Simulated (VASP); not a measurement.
# Ta2H (Fm-3m) in VASP: a series of runs

Ta2H is run at these levels: PBE; tasks: relaxation of cell and atoms, single point.

All numbers are computed with VASP 6.6.1; they aren't measurements. Logs are shortened: lines on timing, memory, paths and dates and some standing lists are left out, and cuts for length are marked.

## Step 1: The cell of the first run

It takes space group Fm-3m (No. 225, cubic). Conventional cell: a = 5.515 Å, b = 5.515 Å, c = 5.515 Å, α = 90.00°, β = 90.00°, γ = 90.00°. Ta (site symmetry -43m) has 4 H at 2.39 Å and 6 Ta at 2.76 Å within 3.2 Å. H (site symmetry m-3m) has 8 Ta at 2.39 Å within 3.2 Å.

The cell was generated, and may not be a known phase.

## Step 2: Relaxation of cell and atoms, PBE

File INCAR:

```
SYSTEM = Ta2H
PREC = Accurate ; ENCUT = 500
EDIFF = 1E-7 ; ISMEAR = 0
SIGMA = 0.1 ; LREAL = .False.
LASPH = .True. ; NELM = 120
ALGO = Normal ; ISIF = 3
LWAVE = .False. ; LCHARG = .False.
GGA = PE ; IBRION = 2
NSW = 100 ; EDIFFG = -0.01
GGA_COMPAT = .False. ; NELMIN = 4
```

File KPOINTS:

```
Automatic mesh
0
Gamma
  14 14 14
  0 0 0
```

File POSCAR:

```
Ta2H
1.0
    0.0000000000      2.7576157680      2.7576157680
    2.7576157680      0.0000000000      2.7576157680
    2.7576157680      2.7576157680      0.0000000000
Ta H
2 1
Direct
    0.2500000000      0.2500000000      0.2500000000
    0.7500000000      0.7500000000      0.7500000000
    0.5000000000      0.5000000000      0.5000000000
```

Potentials or basis: VASP PAW PBE potentials, release 64 (Ta_pv, H).

Command:

```sh
cat potpaw_PBE.64/Ta_pv/POTCAR potpaw_PBE.64/H/POTCAR > POTCAR
mpirun -np 1 vasp_std > vasp.out
```

OUTCAR:

```text
SYSTEM = Ta2H
   PREC = Accurate
   ENCUT = 500
   EDIFF = 1E-7
   ISMEAR = 0
   LREAL = .False.
   LASPH = .True.
   NELM = 120
   ISIF = 3
   GGA = PE
   IBRION = 2
   NSW = 100
   EDIFFG = -0.01
   NELMIN = 4

 ion  position               nearest neighbor table
   1  0.250  0.250  0.250-   2 2.76   2 2.76   2 2.76   2 2.76   2 2.76   2 2.76
   2  0.750  0.750  0.750-   1 2.76   1 2.76   1 2.76   1 2.76   1 2.76   1 2.76
   3  0.500  0.500  0.500-

  LATTYP: Found a face centered cubic cell.
 ALAT       =     5.5152315360

  Lattice vectors:

 A1 = (   0.0000000000,   2.7576157680,   2.7576157680)
 A2 = (   2.7576157680,   0.0000000000,   2.7576157680)
 A3 = (   2.7576157680,   2.7576157680,   0.0000000000)

Analysis of symmetry for initial positions (statically):
=====================================================================
 Subroutine PRICEL returns:
 Original cell was already a primitive cell.

 Routine SETGRP: Setting up the symmetry group for a
 face centered cubic supercell.

 Subroutine GETGRP returns: Found 48 space group operations
 (whereof 48 operations were pure point group operations)
 out of a pool of 48 trial point group operations.

The static configuration has the point symmetry O_h .

Analysis of symmetry for dynamics (positions and initial velocities):
=====================================================================
 Subroutine PRICEL returns:
 Original cell was already a primitive cell.

 Routine SETGRP: Setting up the symmetry group for a
 face centered cubic supercell.

 Subroutine GETGRP returns: Found 48 space group operations
 (whereof 48 operations were pure point group operations)
 out of a pool of 48 trial point group operations.

The dynamic configuration has the point symmetry O_h .

 Subroutine INISYM returns: Found 48 space group operations
 (whereof 48 operations are pure point group operations),
 and found     1 'primitive' translations

----------------------------------------------------------------------------------------

                                     Primitive cell

  volume of cell :      41.9403

  direct lattice vectors                    reciprocal lattice vectors
     0.000000000  2.757615768  2.757615768    -0.181316051  0.181316051  0.181316051
     2.757615768  0.000000000  2.757615768     0.181316051 -0.181316051  0.181316051
     2.757615768  2.757615768  0.000000000     0.181316051  0.181316051 -0.181316051

  length of vectors
     3.899857619  3.899857619  3.899857619     0.314048612  0.314048612  0.314048612

  position of ions in fractional coordinates (direct lattice)
     0.250000000  0.250000000  0.250000000
     0.750000000  0.750000000  0.750000000
     0.500000000  0.500000000  0.500000000

  ion indices of the primitive-cell ions
   primitive index   ion index
                 1           1
                 2           2
                 3           3

----------------------------------------------------------------------------------------

 KPOINTS: Automatic mesh

Automatic generation of k-mesh.
 Grid dimensions read from file:
 generate k-points for:   14   14   14

 Generating k-lattice:

  Cartesian coordinates                     Fractional coordinates (reciprocal lattice)
    -0.012951146  0.012951146  0.012951146     0.071428571  0.000000000  0.000000000
     0.012951146 -0.012951146  0.012951146     0.000000000  0.071428571  0.000000000
     0.012951146  0.012951146 -0.012951146     0.000000000  0.000000000  0.071428571

  Length of vectors
     0.022432044  0.022432044  0.022432044

  Shift w.r.t. Gamma in fractional coordinates (k-lattice)
     0.000000000  0.000000000  0.000000000

 Subroutine IBZKPT returns following result:
 ===========================================

 Found    104 irreducible k-points:

 Following reciprocal coordinates:
            Coordinates               Weight
  0.000000  0.000000  0.000000      1.000000
  0.071429  0.000000  0.000000      8.000000
  0.142857  0.000000  0.000000      8.000000
  0.214286  0.000000  0.000000      8.000000
  0.285714  0.000000  0.000000      8.000000
  0.357143  0.000000  0.000000      8.000000
[... 16 lines left out ...]
  0.214286  0.142857  0.000000     24.000000
  0.285714  0.142857  0.000000     24.000000
 [... further k-points ...]
   k-points           NKPTS =    104   k-points in BZ     NKDIM =    104   number of bands    NBANDS=     15
   number of dos      NEDOS =    301   number of ions     NIONS =      3
   total plane-waves  NPLWV =  21952
   dimension x,y,z NGX =    28 NGY =   28 NGZ =   28
   dimension x,y,z NGXF=    56 NGYF=   56 NGZF=   56
   ions per type =               2   1
   NGX,Y,Z   is equivalent  to a cutoff of  11.94, 11.94, 11.94 a.u.
   NGXF,Y,Z  is equivalent  to a cutoff of  23.87, 23.87, 23.87 a.u.
 SYSTEM =  Ta2H
   PREC   = accura    normal or accurate (medium, high low for compatibility)
   ISTART =      0    job   : 0-new  1-cont  2-samecut
   ICHARG =      2    charge: 1-file 2-atom 10-const
   ISPIN  =      1    spin polarized calculation?
   LNONCOLLINEAR =      F non collinear calculations
   LSORBIT =      F    spin-orbit coupling
   LASPH  =      T    aspherical Exc in radial PAW
   ENCUT  =  500.0 eV  36.75 Ry    6.06 a.u.   7.11  7.11  7.11*2*pi/ulx,y,z
   NELM   =    120;   NELMIN=  4; NELMDL= -5     # of ELM steps
   EDIFF  = 0.1E-06   stopping-criterion for ELM
   LREAL  =      F    real-space projection
   EDIFFG = -.1E-01   stopping-criterion for IOM
   NSW    =    100    number of steps for IOM
   IBRION =      2    ionic relax: 0-MD 1-quasi-New 2-CG
   NFREE  =      1    steps in history (QN), initial steepest desc. (CG)
   ISIF   =      3    stress and relaxation
   ISYM   =      2    0-nonsym 1-usesym 2-fastsym
   POTIM  = 0.5000    time-step for ionic-motion
   TEBEG  =    0.0;   TEEND  =   0.0 temperature during run
   PSTRESS=    0.0 pullay stress
   NELECT =      23.0000    total number of electrons
   NUPDOWN=      -1.0000    fix difference up-down
   EMIN   =  10.00;   EMAX   =-10.00  energy-range for DOS
   EFERMI =   0.00;   METHOD = LEGACY
   ISMEAR =     0;   SIGMA  =   0.10  broadening in eV -4-tet -1-fermi 0-gaus
   EFERMI_NEDOS =   21; number of points for ismear=-14 and -15
   IALGO  =     38    algorithm
   IMIX   =      4    mixing-type and parameters
     AMIX     =   0.40;   BMIX     =  1.00
     AMIX_MAG =   1.60;   BMIX_MAG =  1.00
  volume/ion in A,a.u.               =      13.98        94.34
  Fermi-wavevector in a.u.,A,eV,Ry     =   1.340007  2.532246 24.430872  1.795618
  Thomas-Fermi vector in A             =   2.468354
   LORBIT       =      0    0 simple, 1 ext, 2 COOP (PROOUT), +10 PAW based schemes
   GGA     = PE    functional components
   LHFCALC =     F    Hartree Fock is set to
   AEXX    =    0.0000 exact exchange contribution
   IVDW    =     0    specifies the selected vdW correction
   LEPSILON=     F    determine dielectric tensor
   LRPA    =     F    only Hartree local field effects (RPA)
 conjugate gradient relaxation of ions
 non-spin polarized calculation
 Gauss-broadening in eV      SIGMA  =   0.10
  energy-cutoff  :      500.00
  volume of cell :       41.94
 maximum number of plane-waves:      1090
   NGX = 15   NGY = 15   NGZ = 15

 number of electron      22.9999994 magnetization

 Free energy of the ion-electron system (eV)
  ---------------------------------------------------
  ext. energy  EPLUGINS =         0.00000000
  ---------------------------------------------------
  free energy    TOTEN  =       -24.95750420 eV

  energy without entropy =      -24.94974529  energy(sigma->0) =      -24.95362475

 E-fermi :   5.3054     XC(G=0): -12.0411

 val. band max:        5.3034570438   @ k =  -0.2857   0.4286   0.2143
 cond. band min:       5.3057131735   @ k =  -0.2857   0.4286   0.2143
 fundamental gap:      0.0022561297
 Fermi energy:         5.3053992797

 k-point     1 :       0.0000    0.0000    0.0000
  band No.  band energies     occupation
      1     -29.3651      2.00000
      2     -29.3651      2.00000
      3     -29.3651      2.00000
      4     -28.5317      2.00000
      5     -28.5317      2.00000
      6     -28.5317      2.00000
      7      -4.2055      2.00000
      8       2.2671      2.00000
      9       2.2671      2.00000
     10       2.2732      2.00000
     11       2.2732      2.00000
     12       2.2732      2.00000
     13       6.2496      0.00000
     14      10.8326      0.00000
     15      10.8326      0.00000

 k-point     2 :       0.0714    0.0000    0.0000
  band No.  band energies     occupation
      1     -29.3580      2.00000
      2     -29.3559      2.00000
      3     -29.3559      2.00000
      4     -28.5466      2.00000
      5     -28.5436      2.00000
      6     -28.5436      2.00000
      7      -4.1070      2.00000
      8       2.1543      2.00000
      9       2.3244      2.00000
     10       2.3244      2.00000
     11       2.3646      2.00000
     12       2.3646      2.00000
     13       6.5230      0.00000
     14      10.6316      0.00000
     15      10.7051      0.00000

 k-point     3 :       0.1429    0.0000    0.0000
  band No.  band energies     occupation
      1     -29.3366      2.00000
      2     -29.3287      2.00000
      3     -29.3287      2.00000
      4     -28.5898      2.00000
      5     -28.5783      2.00000
      6     -28.5783      2.00000
      7      -3.8214      2.00000
      8       1.8959      2.00000
      9       2.5245      2.00000
     10       2.5245      2.00000
     11       2.6062      2.00000
     12       2.6062      2.00000
     13       7.2138      0.00000
     14      10.0852      0.00000
     15      10.3310      0.00000

 k-point     4 :       0.2143    0.0000    0.0000
  band No.  band energies     occupation
      1     -29.3011      2.00000
      2     -29.2843      2.00000
      3     -29.2843      2.00000
      4     -28.6567      2.00000
      5     -28.6336      2.00000
      6     -28.6336      2.00000
      7      -3.3805      2.00000
      8       1.6515      2.00000
      9       2.8622      2.00000
     10       2.8622      2.00000
     11       2.9889      2.00000
     12       2.9889      2.00000
     13       7.9925      0.00000
     14       9.5001      0.00000
     15       9.7395      0.00000
[... 307 lines left out ...]
 k-point    22 :       0.1429    0.1429    0.0000
  band No.  band energies     occupation
      1     -29.3926      2.00000
      2     -29.3926      2.00000
      3     -29.1806      2.00000
      4     -28.7606      2.00000
      5     -28.5124      2.00000
      6     -28.5124      2.00000
      7      -3.7094      2.00000
      8       1.5103      2.00000
      9       2.4327      2.00000
     10       2.8250      2.00000
     11       2.8523      2.00000
     12       2.8523      2.00000
     13       7.4595      0.00000
     14       9.8080      0.00000
     15       9.8146      0.00000

 k-point    23 :       0.2143    0.1429    0.0000
  band No.  band energies     occupation
      1     -29.3967      2.00000
      2     -29.3952      2.00000
      3     -29.0894      2.00000
      4     -28.8701      2.00000
      5     -28.5174      2.00000
      6     -28.5156      2.00000
      7      -3.3992      2.00000
      8       1.2664      2.00000
      9       2.5796      2.00000
     10       3.1220      2.00000
     11       3.1595      2.00000
     12       3.2091      2.00000
     13       8.0585      0.00000
     14       8.7611      0.00000
     15       9.3200      0.00000

 k-point    24 :       0.2857    0.1429    0.0000
  band No.  band energies     occupation
      1     -29.3834      2.00000
      2     -29.3774      2.00000
      3     -28.9920      2.00000
      4     -28.9841      2.00000
      5     -28.5494      2.00000
      6     -28.5426      2.00000
      7      -2.9624      2.00000
      8       1.1346      2.00000
      9       2.8595      2.00000
     10       3.4825      2.00000
     11       3.5196      2.00000
     12       3.6966      2.00000
     13       7.6954      0.00000
     14       8.2615      0.00000
     15       8.6886      0.00000

 [... further k-points ...]

------------------------ aborting loop because EDIFF is reached ----------------------------------------

  FORCE on cell =-STRESS in cart. coord.  units (eV):
  Direction    XX          YY          ZZ          XY          YZ          ZX
  --------------------------------------------------------------------------------------
  -------------------------------------------------------------------------------------
  Total       -0.0102945     -0.0102945     -0.0102945      0.0000000      0.0000000     -0.0000000
  in kB       -0.3932660     -0.3932660     -0.3932660      0.0000000      0.0000000     -0.0000000
  external PRESSURE =      -0.3932660 kB  Pullay stress =       0.0000000 kB

 VOLUME and BASIS-vectors are now :
 -----------------------------------------------------------------------------
  energy-cutoff  :      500.00
  volume of cell :       41.94
      direct lattice vectors                 reciprocal lattice vectors
     0.000000000  2.757615768  2.757615768    -0.181316051  0.181316051  0.181316051
     2.757615768  0.000000000  2.757615768     0.181316051 -0.181316051  0.181316051
     2.757615768  2.757615768  0.000000000     0.181316051  0.181316051 -0.181316051

 POSITION                                       TOTAL-FORCE (eV/Angst)
 -----------------------------------------------------------------------------------
      1.37881      1.37881      1.37881         0.000000      0.000000     -0.000000
      4.13642      4.13642      4.13642         0.000000     -0.000000      0.000000
      2.75762      2.75762      2.75762        -0.000000      0.000000     -0.000000
 -----------------------------------------------------------------------------------
    total drift:                                0.000000      0.000000     -0.000000

  FREE ENERGIE OF THE ION-ELECTRON SYSTEM (eV)
  ---------------------------------------------------
  free  energy   TOTEN  =       -24.9575042002 eV

  energy  without entropy=      -24.9497452933  energy(sigma->0) =      -24.95362475

 reached required accuracy - stopping structural energy minimisation
```

Wall time 67 s (1 thread of Intel Xeon (Emerald Rapids), shared host); peak memory 0.2 GiB.

Results:

* Free energy: -24.9575 eV
* Pressure after relaxing: 0.0 GPa
* Band gap on the k mesh: zero (an odd number of electrons rules out a gap without spin polarisation)

Final structure:
```
Ta H
1.0
     0.00000    2.75762    2.75762
     2.75762    0.00000    2.75762
     2.75762    2.75762    0.00000
Ta H
2 1
Direct
  0.25000 0.25000 0.25000
  0.75000 0.75000 0.75000
  0.50000 0.50000 0.50000
```

Caveat: the relaxation stopped at its first step, so nothing moved; spin-orbit coupling is left out, which moves the levels of the heavy elements.

## Step 3: Single point, PBE

This run uses another cell than the first one, of 14.88 Å³/atom.

File INCAR:

```
SYSTEM = Ta2H
ALGO     = Normal         ! electronic algorithm
EDIFF    = 1E-6           ! SCF threshold, eV
ENCUT    = 500            ! plane-wave cutoff, eV
GGA      = PE             ! functional
GGA_COMPAT= .FALSE.      
ISIF     = 2              ! what is computed and relaxed
ISMEAR   = 0              ! smearing method
LASPH    = .TRUE.         ! aspherical terms in the spheres
LCHARG   = .FALSE.        ! write CHGCAR
LREAL    = .FALSE.        ! projectors in reciprocal space
LWAVE    = .FALSE.        ! write WAVECAR
NBANDS   = 18             ! bands
NELM     = 120            ! most SCF steps
PREC     = Accurate       ! precision mode
SIGMA    = 0.1            ! smearing width, eV
```

File KPOINTS:

```
k-points
0
G
  6 6 6
  0 0 0
```

File POSCAR:

```
Ta2H
1.0
    0.0000000000      2.8154731700      2.8154731700
    2.8154731700      0.0000000000      2.8154731700
    2.8154731700      2.8154731700      0.0000000000
Ta H
2 1
Direct
    0.2500000000      0.2500000000      0.2500000000
    0.7500000000      0.7500000000      0.7500000000
    0.5000000000      0.5000000000      0.5000000000
```

Potentials or basis: VASP PAW PBE potentials, release 64 (Ta_pv, H).

Command:

```sh
cat potpaw_PBE.64/Ta_pv/POTCAR potpaw_PBE.64/H/POTCAR > POTCAR
mpirun -np 1 vasp_std > vasp.out
```

It took 11 s on 1 thread of Intel Xeon 8481C, shared host; peak memory 0.17 GiB.

The run converged. Its results:

```yaml
Free_energy: -24.8475 eV
Pressure: -8.6 GPa
Band_gap_on_the_k_mesh: zero (an odd number of electrons rules out a gap without spin polarisation)
```

Levels at points of the mesh, in eV from the Fermi level:
```
           k point  band 8  band 9  band 10  band 11  band 12  band 13  band 14  band 15  band 16  band 17
(0.00, 0.00, 0.00)   -2.76   -2.76    -2.71    -2.71    -2.71     0.97     5.16     5.16     5.16     7.71
(0.50, 0.00, 0.00)   -3.54   -0.50    -0.50    -0.20    -0.20     1.60     1.60     1.65     1.65     1.74
(0.50, 0.50, 0.00)   -4.37   -2.27    -1.85    -1.82     1.66     1.66     2.49     2.49     3.66     3.66
```

Caveat: the cell stands under tension; spin-orbit coupling is left out, which moves the levels of the heavy elements.

## Step 4: Relaxation of cell and atoms, PBE

This run uses another cell than the first one, of 14.88 Å³/atom.

File INCAR:

```
SYSTEM = Ta2H
PREC = Accurate
ENCUT = 500
EDIFF = 1E-7
ISMEAR = 0
SIGMA = 0.1
LREAL = .False.
LASPH = .True.
NELM = 120
ALGO = Normal
ISIF = 3
LWAVE = .False.
LCHARG = .False.
GGA = PE
IBRION = 2
NSW = 90
EDIFFG = -0.04
GGA_COMPAT = .False.
NELMIN = 4
```

File KPOINTS:

```
regular mesh
0
Gamma
  6 6 6
  0 0 0
```

POSCAR is that of step 3.

Command:

```sh
cat potpaw_PBE.64/Ta_pv/POTCAR potpaw_PBE.64/H/POTCAR > POTCAR
mpirun -np 1 vasp_std > vasp.out
```

It took 67 s on 1 thread of Intel Xeon 8481C, shared host; peak memory 0.18 GiB.

It converged, with:

- Free energy: -24.9216 eV
- Relaxed volume: 14.00 Å³/atom
- Relaxed cell: a = 3.902 Å, b = 3.902 Å, c = 3.902 Å, α = 60.00°, β = 60.00°, γ = 60.00°
- Space group after relaxing (to 0.1 Å): Fm-3m (No. 225)
- Energy gained by relaxing: 24.7 meV/atom
- Ionic steps: 3
- Pressure after relaxing: -0.1 GPa
- Band gap on the k mesh: zero (an odd number of electrons rules out a gap without spin polarisation)

The path:
```
step  energy change (eV)  largest force (eV/Å)  pressure (GPa)  volume (Å³)
   1              0.0000                0.0000           -8.56        44.64
   2             -0.0081                0.0000            9.68        39.70
   3             -0.0741                0.0000           -0.07        42.01
```

Final structure:
```cif
data_structure
_symmetry_space_group_name_H-M 'P 1'
_symmetry_Int_Tables_number 1
_cell_length_a 3.9019
_cell_length_b 3.9019
_cell_length_c 3.9019
_cell_angle_alpha 60.000
_cell_angle_beta 60.000
_cell_angle_gamma 60.000
_cell_volume 42.01
loop_
_atom_site_label
_atom_site_type_symbol
_atom_site_fract_x
_atom_site_fract_y
_atom_site_fract_z
_atom_site_occupancy
Ta1 Ta 0.25000 0.25000 0.25000 1
Ta2 Ta 0.75000 0.75000 0.75000 1
H1 H 0.50000 0.50000 0.50000 1
```

Levels at points of the mesh, in eV from the Fermi level:
```tsv
k point	band 9	band 10	band 11	band 12	band 13	band 14	band 15
(0.00, 0.00, 0.00)	-3.01	-3.00	-3.00	-3.00	0.96	5.54	5.54
(0.50, 0.00, 0.00)	-0.56	-0.56	-0.23	-0.23	1.67	1.67	1.72
(0.50, 0.50, 0.00)	-2.41	-2.03	-1.89	1.71	1.71	2.62	2.62
```

Caveat: spin-orbit coupling is left out, which moves the levels of the heavy elements.

## Step 5: Overview

```tsv
task	cell	k mesh	gap on the mesh (eV)	pressure (GPa)
relaxation of cell and atoms	relaxed from a = 3.900 Å, angles 60.0°, 3 atoms	14 × 14 × 14	none	0.0
single point	a = 3.982 Å, angles 60.0°, 3 atoms	6 × 6 × 6	none	-8.6
relaxation of cell and atoms	relaxed from a = 3.982 Å, angles 60.0°, 3 atoms	6 × 6 × 6	none	-0.1
```

Alike in all rows: level PBE; potentials or basis VASP PAW PBE potentials, release 64 (Ta_pv, H); no spin polarisation; cutoff (eV) 500; smearing gaussian 0.1 eV.

Caveats: spin-orbit coupling is left out, which moves the levels of the heavy elements; the relaxation stopped at its first step, so nothing moved (at least some runs); the cell stands under tension (at least some runs).

Absolute energies hang on the potentials; compare differences alone.

The gap in the log of VASP goes by the Fermi energy; the results here count the filled bands.